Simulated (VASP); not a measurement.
# Al16O23 (a cell with a defect) in VASP: further runs

Al16O23 (a cell with a defect) is run at these levels: LDA, PBE; tasks: single point.

Program: VASP 6.6.1. These are calculated values, not measurements. Logs are shortened: lines on timing, memory, paths and dates and some standing lists are left out, and cuts for length are marked.

### 1 The cell of the first run

The cell holds a defect, 39 atoms: a = 5.181 Å, b = 10.361 Å, c = 10.361 Å, α = 55.29°, β = 55.29°, γ = 55.29°.

### 2 Single point, LDA

INCAR reads:

```
PREC = Accurate ; ENCUT = 520
EDIFF = 1E-6 ; ISMEAR = -1
SIGMA = 0.01 ; LREAL = Auto
LASPH = T ; NELM = 120
ALGO = Normal ; ISIF = 2
LWAVE = F ; LCHARG = T
GGA = CA ; LELF = T
LVHAR = T ; NELECT = 184.0
NBANDS = 118 ; GGA_COMPAT = F
```

KPOINTS reads:

```
Automatic mesh
0
Gamma
  1 1 1
  0.25 0.25 0.25
```

POSCAR reads:

```
Al16O23
1.0
    2.4039417622      1.3879164235      4.3742070937
   -4.8078835245      2.7758328471      8.7484141875
    0.0000000000     -5.5516656942      8.7484141875
Al O
16 23
Direct
    0.6408386414      0.3234067351      0.3211723864
    0.8870888416      0.4209810551      0.3956953780
    0.1505563714      0.0688332179      0.0787698177
    0.3495472174      0.1693594611      0.1845152928
    0.6640428989      0.3057056400      0.8541707595
    0.8701436021      0.4258048794      0.9285153297
    0.1422895275      0.0792823947      0.5757846978
    0.3562178872      0.1772671406      0.6763375043
    0.6437543776      0.8200982080      0.3254629181
    0.8435276829      0.9298073262      0.4261930955
    0.1549034247      0.5779536348      0.0628921408
    0.3513365616      0.6767965800      0.1761199522
    0.6328001253      0.8290922561      0.8271184202
    0.8437225348      0.9293397650      0.9278556940
    0.1054437835      0.5832573230      0.5683830995
    0.3145388415      0.6978409231      0.6818919637
    0.4368101865      0.0263209455      0.3808008392
    0.9436458473      0.1238615395      0.2815849380
    0.0603250913      0.3770608976      0.2104678596
    0.7503490463      0.2202439431      0.0390948166
    0.2418947484      0.2829156275      0.4710351394
    0.5535619431      0.4742818383      0.1226129614
    0.4349749874      0.0297334424      0.8778908791
    0.9373559536      0.1313410965      0.7790398474
    0.0576982178      0.3768279120      0.7208229259
    0.7458933812      0.2316501940      0.5282179816
    0.2617001047      0.2757190705      0.9707377768
    0.4463733653      0.5270894374      0.3799401691
    0.9448769020      0.6217778456      0.2802694645
    0.0516075813      0.8716520891      0.2282204357
    0.7491770175      0.7223163490      0.0254632249
    0.2501141442      0.7649840832      0.4797597786
    0.5536496460      0.9706936077      0.1283551692
    0.4511173108      0.5266107891      0.8635154959
    0.9641072250      0.6203999440      0.7717640160
    0.0362718230      0.8863868530      0.7240900279
    0.7225706221      0.7197850385      0.5315460597
    0.2465698923      0.7774948460      0.9706285911
    0.5530805959      0.9741710051      0.6256489763
```

Potentials or basis: VASP PAW LDA potentials, release 64 (Al, O).

Launch:

```bash
$ cat potpaw_LDA.64/Al/POTCAR potpaw_LDA.64/O/POTCAR > POTCAR
$ mpirun -np 1 vasp_std > vasp.out
```

OUTCAR:

```text
PREC = Accurate
   ENCUT = 520
   EDIFF = 1E-6
   ISMEAR = -1
   LREAL = Auto
   LASPH = T
   NELM = 120
   ISIF = 2
   GGA = CA
   NELECT = 184.0

 ion  position               nearest neighbor table
   1  0.641  0.323  0.321-  18 1.86  21 1.86  22 1.86  19 2.04  28 2.05  26 2.05   2 2.59  12 2.82
                             4 2.83   8 2.83   2 3.13   6 3.18  10 3.21
   2  0.887  0.421  0.396-  19 1.81  29 1.82  21 1.84  26 1.92  28 1.95   1 2.59  11 2.68   7 2.78
                             1 3.13  15 3.14   4 3.28   9 3.30
   3  0.151  0.069  0.079-  23 1.86  20 1.86  30 1.88  33 1.97  18 2.00  27 2.03   4 2.68  14 2.77
                            10 2.78   6 2.85  12 3.21   4 3.27   8 3.28   5 3.30
   4  0.350  0.169  0.185-  17 1.84  19 1.86  20 1.91  18 1.96  33 1.97  27 2.03   5 2.67   3 2.68
                             9 2.79   1 2.83   7 3.21   3 3.27   2 3.28  11 3.32
   5  0.664  0.306  0.854-  20 1.80  24 1.82  27 1.83  34 1.93  25 1.99   6 2.61   4 2.67   8 2.80
                            14 3.15  16 3.17   6 3.27   3 3.30
   6  0.870  0.426  0.929-  27 1.84  35 1.85  22 1.86  25 2.03  20 2.04  34 2.13   5 2.61   3 2.85
                            11 2.85  15 2.87   1 3.18  13 3.27   5 3.27
   7  0.142  0.079  0.576-  36 1.86  17 1.87  26 1.88  21 1.97  24 1.99  39 1.99   8 2.67   2 2.78
                            10 2.81  14 2.82  16 3.13   4 3.21   8 3.22
   8  0.356  0.177  0.676-  23 1.87  25 1.87  26 1.88  39 1.99  24 2.01  21 2.03   7 2.67  13 2.78
                             5 2.80   1 2.83   7 3.22  15 3.27   3 3.28
   9  0.644  0.820  0.325-  33 1.86  29 1.87  32 1.90  37 1.95  30 2.00  17 2.03  10 2.72   4 2.79
[... 36 lines left out ...]
  38  0.247  0.777  0.971-  13 1.85  14 1.88  11 1.94  12 2.01
  39  0.553  0.974  0.626-  13 1.87  10 1.87   8 1.99   7 1.99

  LATTYP: Found a base centered monoclinic cell.
 ALAT       =    14.1357249094
 B/A-ratio  =     0.6802457681
 C/A-ratio  =     0.3664920514
 COS(beta)  =    -0.1016821369

  Lattice vectors:

 A1 = (   7.2118252867,  -1.3879164236,  -4.3742070938)
 A2 = (   2.4039417622,   6.9395821177,  -4.3742070938)
 A3 = (   2.4039417622,   1.3879164235,   4.3742070937)

Analysis of symmetry for initial positions (statically):
=====================================================================
 Subroutine PRICEL returns:
 Original cell was already a primitive cell.

 Routine SETGRP: Setting up the symmetry group for a
 base centered monoclinic supercell.

 Subroutine GETGRP returns: Found  1 space group operations
 (whereof  1 operations were pure point group operations)
[... 172 lines left out ...]
   ISIF   =      2    stress and relaxation
   ISYM   =      2    0-nonsym 1-usesym 2-fastsym
   POTIM  = 0.5000    time-step for ionic-motion
   TEBEG  =    0.0;   TEEND  =   0.0 temperature during run
   PSTRESS=    0.0 pullay stress
   NELECT =     184.0000    total number of electrons
   NUPDOWN=      -1.0000    fix difference up-down
   EMIN   =  10.00;   EMAX   =-10.00  energy-range for DOS
   EFERMI =   0.00;   METHOD = LEGACY
   ISMEAR =    -1;   SIGMA  =   0.01  broadening in eV -4-tet -1-fermi 0-gaus
   EFERMI_NEDOS =   21; number of points for ismear=-14 and -15
   IALGO  =     38    algorithm
   IMIX   =      4    mixing-type and parameters
     AMIX     =   0.40;   BMIX     =  1.00
     AMIX_MAG =   1.60;   BMIX_MAG =  1.00
  volume/ion in A,a.u.               =       8.98        60.61
  Fermi-wavevector in a.u.,A,eV,Ry     =   1.320935  2.496205 23.740393  1.744870
  Thomas-Fermi vector in A             =   2.450725
   LORBIT       =      0    0 simple, 1 ext, 2 COOP (PROOUT), +10 PAW based schemes
   GGA     = CA    functional components
   LHFCALC =     F    Hartree Fock is set to
   AEXX    =    0.0000 exact exchange contribution
   IVDW    =     0    specifies the selected vdW correction
   LEPSILON=     F    determine dielectric tensor
   LRPA    =     F    only Hartree local field effects (RPA)
 non-spin polarized calculation
  energy-cutoff  :      520.00
  volume of cell :      350.27
 maximum number of plane-waves:      9444
 NGX is ok and might be reduce to    40

 number of electron     184.0000002 magnetization

 Free energy of the ion-electron system (eV)
  ---------------------------------------------------
  ext. energy  EPLUGINS =         0.00000000
  ---------------------------------------------------
  free energy    TOTEN  =      -335.91707742 eV

  energy without entropy =     -335.91707742  energy(sigma->0) =     -335.91707742

 E-fermi :   5.4372     XC(G=0): -11.7937

 val. band max:        5.1922393650   @ k =   0.2500   0.2500   0.2500
 cond. band min:       9.1051121998   @ k =   0.2500   0.2500   0.2500
 fundamental gap:      3.9128728348
 Fermi energy:         5.4372108241

 k-point     1 :       0.2500    0.2500    0.2500
  band No.  band energies     occupation
      1     -13.1939      2.00000
      2     -12.3238      2.00000
      3     -12.2348      2.00000
      4     -12.1767      2.00000
      5     -12.0874      2.00000
      6     -12.0736      2.00000
[... 96 lines left out ...]
    103      14.7818      0.00000
    104      14.8408      0.00000
 [bands above 104 left out]

------------------------ aborting loop because EDIFF is reached ----------------------------------------

  FORCE on cell =-STRESS in cart. coord.  units (eV):
  Direction    XX          YY          ZZ          XY          YZ          ZX
  --------------------------------------------------------------------------------------
  -------------------------------------------------------------------------------------
  Total      -40.7572689    -41.7942035    -44.0971116     -0.3700038     -3.1872237      1.1216181
  in kB     -186.4308665   -191.1739863   -201.7078903     -1.6924619    -14.5789177      5.1304771
  external PRESSURE =    -193.1042477 kB  Pullay stress =       0.0000000 kB

 VOLUME and BASIS-vectors are now :
 -----------------------------------------------------------------------------
  energy-cutoff  :      520.00
  volume of cell :      350.27
      direct lattice vectors                 reciprocal lattice vectors
     2.403941762  1.387916424  4.374207094     0.207991728  0.120084080  0.076204287
    -4.807883525  2.775832847  8.748414187    -0.103995864  0.060042040  0.038102144
     0.000000000 -5.551665694  8.748414187    -0.000000000 -0.120084080  0.038102144

 POSITION                                       TOTAL-FORCE (eV/Angst)
 -----------------------------------------------------------------------------------
     -0.01436      0.00411      8.44221         0.005887      0.012981      0.010842
      0.10848      0.20301     11.02493         0.061915      0.099372     -0.098170
      0.03099     -0.03727      1.94986        -0.013441     -0.001527      0.022053
      0.02603     -0.06911      4.62483        -0.007356     -0.000578     -0.018017
      0.12652     -2.97185     13.05174         0.057445     -0.111292      0.088170
      0.04455     -2.76516     15.65434         0.010900     -0.012032     -0.005468
[... 31 lines left out ...]
     -3.14536     -2.88819     16.37186         0.046125     -0.077585     -0.005607
     -3.35413     -0.00163     16.41518        -0.103985     -0.005162      0.002956
 -----------------------------------------------------------------------------------
    total drift:                                0.000782     -0.008434     -0.009093

  FREE ENERGIE OF THE ION-ELECTRON SYSTEM (eV)
  ---------------------------------------------------
  free  energy   TOTEN  =      -335.9170774183 eV

  energy  without entropy=     -335.9170774183  energy(sigma->0) =     -335.91707742
```

OSZICAR:

```text
N       E                     dE             d eps       ncg     rms          rms(c)
DAV:   1     0.939634236577E+03    0.93963E+03   -0.96731E+04   236   0.148E+03
DAV:   2    -0.295445312494E+03   -0.12351E+04   -0.12036E+04   288   0.315E+02
DAV:   3    -0.367572775080E+03   -0.72127E+02   -0.71811E+02   280   0.809E+01
DAV:   4    -0.368405557850E+03   -0.83278E+00   -0.83116E+00   280   0.951E+00
DAV:   5    -0.368418093377E+03   -0.12536E-01   -0.12526E-01   280   0.110E+00    0.338E+01
DAV:   6    -0.337117189259E+03    0.31301E+02   -0.13419E+02   264   0.317E+01    0.125E+01
DAV:   7    -0.336413745747E+03    0.70344E+00   -0.27625E+00   280   0.508E+00    0.635E+00
DAV:   8    -0.335966573066E+03    0.44717E+00   -0.31489E-01   280   0.252E+00    0.186E+00
DAV:   9    -0.335917119931E+03    0.49453E-01   -0.66067E-02   280   0.978E-01    0.500E-01
DAV:  10    -0.335917207379E+03   -0.87449E-04   -0.48934E-03   272   0.269E-01    0.196E-01
DAV:  11    -0.335917075379E+03    0.13200E-03   -0.58646E-04   296   0.132E-01    0.875E-02
DAV:  12    -0.335917084674E+03   -0.92947E-05   -0.46229E-04   280   0.103E-01    0.314E-02
DAV:  13    -0.335917077552E+03    0.71215E-05   -0.10626E-04   288   0.441E-02    0.133E-02
DAV:  14    -0.335917077744E+03   -0.19148E-06   -0.27242E-05   272   0.167E-02    0.693E-03
DAV:  15    -0.335917077418E+03    0.32536E-06   -0.14018E-06   192   0.745E-03
   1 F= -.33591708E+03 E0= -.33591708E+03  d E =-.119190E-10
```

stdout:

```text
POSCAR found type information on POSCAR AlO
 POSCAR found :  2 types and      39 ions
 scaLAPACK will be used
 LDA part: xc-table for (Slater(with rela. corr.)+CA(PZ))
 , standard interpolation
 POSCAR, INCAR and KPOINTS ok, starting setup
 FFT: planning ... GRIDC
 FFT: planning ... GRID_SOFT
 FFT: planning ... GRID
 WAVECAR not read
 entering main loop
 the old and the new charge density differ
 old charge density:   186.00000 new  184.00000
    0.338E+01
```

It took 1.9 min on 1 thread of Intel Xeon 8481C, shared host; peak memory 0.4 GiB.

What came out:

| Quantity | Value |
| --- | --- |
| Free energy | -335.9171 eV |
| Largest force | 0.153 eV/Å |

Forces on the atoms (eV/Å):
```
Al   0.006  0.013  0.011
Al   0.062  0.099 -0.098
Al  -0.013 -0.002  0.022
Al  -0.007 -0.001 -0.018
Al   0.057 -0.111  0.088
Al   0.011 -0.012 -0.005
Al   0.010 -0.021  0.018
Al   0.005 -0.006 -0.019
Al   0.008 -0.004  0.038
Al  -0.023  0.015 -0.031
Al  -0.007 -0.002  0.019
Al  -0.007  0.008 -0.025
Al  -0.027  0.001  0.044
Al   0.009  0.007 -0.037
Al  -0.081  0.004 -0.027
Al  -0.068  0.014  0.031
O    0.084  0.014  0.016
O    0.042  0.083 -0.004
O   -0.035 -0.110  0.038
O   -0.033  0.104 -0.040
O    0.081 -0.045 -0.035
O   -0.083 -0.003  0.003
O    0.100  0.006  0.001
O    0.074  0.054  0.016
O   -0.044 -0.097 -0.003
O   -0.010  0.103 -0.030
O    0.035 -0.104  0.023
O    0.077  0.014 -0.043
O    0.047  0.098 -0.007
O   -0.048 -0.079  0.005
O   -0.047  0.085 -0.002
O   -0.004 -0.076  0.013
O   -0.106  0.001 -0.001
O    0.062 -0.033  0.023
O    0.013  0.064 -0.002
O   -0.026 -0.090  0.015
O   -0.058  0.089  0.007
O    0.046 -0.078 -0.006
O   -0.104 -0.005  0.003
```

Caveat: the k points lie up to 1.22 Å⁻¹ apart, too coarse for converged energies, forces and pressures; the cell carries a net charge on a neutralising background, which shifts energy and pressure; the cell is charged against a uniform background, so pressure and absolute levels hang on convention.

### 3 Single point, PBE

INCAR reads:

```
SYSTEM = Al16O23
  PREC = Accurate
  ENCUT = 520
  EDIFF = 1E-6
  ISMEAR = 0
  SIGMA = 0.01
  LREAL = Auto
  LASPH = .True.
  NELM = 120
  ALGO = Normal
  ISIF = 2
  LWAVE = .False.
  LCHARG = .True.
  GGA = PE
  LELF = .True.
  LVHAR = .True.
  NBANDS = 118
  GGA_COMPAT = .False.
```

KPOINTS is that of step 2.

POSCAR reads:

```
Al16O23
1.0
    2.4039417600      1.3879164200      4.3742070900
   -4.8078835200      2.7758328500      8.7484141900
    0.0000000000     -5.5516656900      8.7484141900
Al O
16 23
Direct
    0.6529205813      0.3240825071      0.3240075783
    0.8424194073      0.4268622848      0.4369067679
    0.1488908579      0.0743507686      0.0737848869
    0.3567050871      0.1773414093      0.1738595285
    0.6450093407      0.3300338666      0.8136278824
    0.8525606338      0.4243399744      0.9263508800
    0.1504788609      0.0742147727      0.5735576618
    0.3535127575      0.1758581201      0.6765771815
    0.6497116868      0.8240244184      0.3240747174
    0.8534635204      0.9269881922      0.4256533478
    0.1470477277      0.5720116311      0.0772639333
    0.3537632998      0.6758048107      0.1762230432
    0.6483371071      0.8238049492      0.8248403820
    0.8536929540      0.9259322284      0.9265414805
    0.1456088450      0.5751773581      0.5733932415
    0.3496535258      0.6776288240      0.6777604722
    0.4460628693      0.0277243252      0.3749103955
    0.9475968057      0.1246018163      0.2777726780
    0.0571232917      0.3741901632      0.2230608188
    0.7531365147      0.2227173145      0.0264477962
    0.2538706256      0.2770410560      0.4727142331
    0.5574107056      0.4717923450      0.1255625689
    0.4455305755      0.0276301264      0.8753699654
    0.9471814441      0.1246156058      0.7775411056
    0.0614989267      0.3760232382      0.7201839541
    0.7513836208      0.2213730568      0.5293660540
    0.2519568718      0.2784281572      0.9707711399
    0.4438056704      0.5279251349      0.3762140238
    0.9431866776      0.6245772088      0.2801065431
    0.0584415330      0.8745305332      0.2228821120
    0.7518518018      0.7214668651      0.0282878832
    0.2538475638      0.7752867456      0.4738713055
    0.5584577794      0.9717300223      0.1251575761
    0.4452191477      0.5292173873      0.8744212488
    0.9497094097      0.6232362637      0.7774544311
    0.0565754345      0.8754762916      0.7222245207
    0.7492173332      0.7213157989      0.5287643785
    0.2507577812      0.7775236840      0.9730917034
    0.5590123437      0.9704409501      0.6255223449
```

Potentials or basis: VASP PAW PBE potentials, release 64 (Al, O).

Launch:

```bash
$ cat potpaw_PBE.64/Al/POTCAR potpaw_PBE.64/O/POTCAR > POTCAR
$ mpirun -np 1 vasp_std > vasp.out
```

Wall time 3.4 min (1 thread of Intel Xeon 8481C, shared host); peak memory 0.51 GiB.

Results (log left out):

```yaml
Free_energy: -287.5651 eV
Pressure: -0.6 GPa
Largest_force: 0.012 eV/Å
Band_gap_on_the_k_mesh: 4.40 eV
```

Forces in eV/Å, atoms in the order of the input:
```
Al   0.002 -0.001 -0.008
Al   0.003  0.001  0.002
Al   0.000  0.001 -0.009
Al  -0.001  0.000  0.008
Al   0.004  0.001 -0.003
Al  -0.001 -0.008  0.008
Al  -0.007 -0.001 -0.008
Al  -0.002 -0.002  0.007
Al  -0.005  0.003 -0.011
Al  -0.002  0.002  0.008
Al   0.003 -0.004 -0.010
Al   0.003  0.002  0.009
Al  -0.003  0.001 -0.005
Al  -0.003  0.002  0.011
Al   0.000  0.001 -0.007
Al   0.003  0.003  0.007
O   -0.001 -0.001  0.000
O   -0.003  0.001  0.005
O   -0.004  0.000  0.005
O   -0.001  0.002 -0.008
O   -0.001  0.001  0.000
O    0.001  0.005 -0.001
O   -0.002  0.000  0.001
O    0.000 -0.004  0.001
O    0.002  0.008  0.003
O    0.004 -0.004  0.001
O   -0.002  0.005  0.001
O   -0.003 -0.003  0.005
O   -0.004 -0.001  0.002
O    0.003 -0.001 -0.001
O    0.002 -0.001 -0.001
O    0.004 -0.003  0.001
O    0.004 -0.002  0.000
O   -0.004  0.000  0.001
O    0.005  0.004 -0.001
O    0.001  0.000 -0.001
O    0.003 -0.008 -0.008
O   -0.003  0.002 -0.001
O    0.005 -0.002  0.000
```

Stress tensor (GPa, compression positive):
```
-0.07  0.00  0.03
 0.00 -1.24  0.37
 0.03  0.37 -0.58
```

Levels at points of the mesh, in eV from the valence-band top:
| k point | band 91 | band 92 | band 93 | band 94 | band 95 | band 96 |
| --- | --- | --- | --- | --- | --- | --- |
| (0.25, 0.25, 0.25) | -2.46 | -2.40 | 0.00 | 4.40 | 4.68 | 4.97 |

Caveat: the k points lie up to 1.22 Å⁻¹ apart.

[end of part 1 of 2]
